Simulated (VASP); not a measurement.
Here is a VASP 6.6.1 calculation.

Contents of INCAR:

```
SYSTEM = Ba4Hf3ZrO12
ALGO = Normal ; EDIFF = 1E-6
ENCUT = 700 ; GGA = PS
GGA_COMPAT = .False. ; ISIF = 2
ISMEAR = -1 ; ISYM = -1
LASPH = .True. ; LCHARG = .False.
LREAL = Auto ; LWAVE = .False.
NBANDS = 180 ; NELM = 120
PREC = Accurate ; SIGMA = 0.05
```

File KPOINTS:

```
explicit points
1
Reciprocal
  0.25000000   0.25000000   0.25000000 1
```

The input POSCAR:

```
Ba4Hf3ZrO12
1.0
    8.3237211869      0.0000000000      0.0000000000
    0.0000000000      8.3237211869      0.0000000000
    0.0000000000      0.0000000000      8.3237211869
Ba Zr Hf O
8 2 6 24
Direct
    0.9998410000      0.9995830000      0.0000270000
    0.0000550000      0.9994450000      0.5000550000
    0.0000710000      0.5000620000      0.9998030000
    0.9999050000      0.5002650000      0.4998110000
    0.5005960000      0.9994450000      0.0001860000
    0.5004220000      0.9996700000      0.5001030000
    0.5004420000      0.5003290000      0.9999120000
    0.5006800000      0.5001690000      0.4999460000
    0.2502320000      0.2498560000      0.2499740000
    0.2502690000      0.2498650000      0.7499880000
    0.2502530000      0.7498590000      0.2499710000
    0.2502510000      0.7498710000      0.7499700000
    0.7502370000      0.2498710000      0.2499910000
    0.7502570000      0.2498640000      0.7499960000
    0.7502660000      0.7498680000      0.2499650000
    0.7502490000      0.7498740000      0.7499560000
    0.2581370000      0.2520100000      0.9999710000
    0.2423670000      0.2476750000      0.4999580000
    0.2446360000      0.7477940000      0.9999700000
    0.2558490000      0.7519360000      0.4999940000
    0.7427120000      0.2485450000      0.9999200000
    0.7578160000      0.2511490000      0.4999350000
    0.7558200000      0.7511490000      0.9999630000
    0.7446700000      0.7485520000      0.4999450000
    0.9993610000      0.2625190000      0.2425070000
    0.9993120000      0.2372750000      0.7574930000
    0.0001260000      0.7374690000      0.2554170000
    0.0001360000      0.7622910000      0.7445570000
    0.5011670000      0.2371430000      0.2573720000
    0.5011750000      0.2624370000      0.7423620000
    0.5003750000      0.7621810000      0.2445350000
    0.5003370000      0.7374500000      0.7553660000
    0.2375950000      0.9989210000      0.2478480000
    0.2629980000      0.9989840000      0.7521120000
    0.2628990000      0.5007710000      0.2520850000
    0.2374870000      0.5007490000      0.7478410000
    0.7627010000      0.9997590000      0.2511840000
    0.7378120000      0.9997290000      0.7485940000
    0.7378090000      0.4999300000      0.2486480000
    0.7626280000      0.4999830000      0.7512940000
```

Potentials or basis: VASP PAW PBE potentials, release 64 (Ba_sv, Zr_sv, Hf_pv, O).

The run is started by

```sh
$ cat potpaw_PBE.64/Ba_sv/POTCAR potpaw_PBE.64/Zr_sv/POTCAR potpaw_PBE.64/Hf_pv/POTCAR potpaw_PBE.64/O/POTCAR > POTCAR
$ mpirun -np 1 vasp_std > vasp.out
```

(1) Estimate the largest force.

(2) Estimate the pressure.

(3) Predict the band gap on the k mesh.

Results:

(1) 0.172 eV/Å.

(2) -0.1 GPa.

(3) 4.23 eV.

Caveat: the PAW data sets were made with another functional, which shifts forces and pressure a little; spin-orbit coupling is left out, which moves the levels of the heavy elements; a shifted mesh leaves out Γ, where band edges can lie.

Time and hardware: the PBEsol single point behind this (40 atoms in its input) took 8.8 min on one MPI rank of Intel Xeon Platinum 8259CL (Skylake/Cascade Lake). The host was shared with other jobs, which can slow a run.
